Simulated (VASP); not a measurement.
Sr, 1 atom in the cell. Symmetry: Im-3m, No. 229, cubic system. Conventional cell: a = 4.829 Å, b = 4.829 Å, c = 4.829 Å, α = 90.00°, β = 90.00°, γ = 90.00°. Sr (site symmetry m-3m) has 14 Sr at 4.18 to 4.83 Å within 5.5 Å. This isn't the form of Sr at room conditions, which is fcc.

| Quantity | Value |
| --- | --- |
| Program | VASP 6.6.1 |
| Task | relaxation of cell and atoms |
| Functional | BLYP |
| Potentials or basis | VASP PAW PBE potentials, release 64 (Sr_sv) |
| Cutoff | 500 eV |
| k mesh | 9 × 9 × 9 |
| Occupations | fermi-dirac, width 0.1 eV |
| Spin | no spin polarisation |
| Dipole correction | no |
| Further INCAR settings | ALGO = Normal; EDIFF = 1e-07; IBRION = 2; EDIFFG = -0.01; NSW = 80; ISIF = 3 |

Potentials or basis: VASP PAW PBE potentials, release 64 (Sr_sv).

Run with:

```console
$ cat potpaw_PBE.64/Sr_sv/POTCAR > POTCAR
$ mpirun -np 1 vasp_std > vasp.out
```

Hardware: 1 thread of Intel(R) Xeon(R) Processor (Emerald Rapids), with other jobs on the host.

Problem. Estimate the wall time of this run.

Solution. It took 54 s on 1 thread of Intel(R) Xeon(R) Processor (Emerald Rapids), on a shared host, peak memory 0.19 GiB. Counts: scf iterations 31, k points 35, ion steps 3.
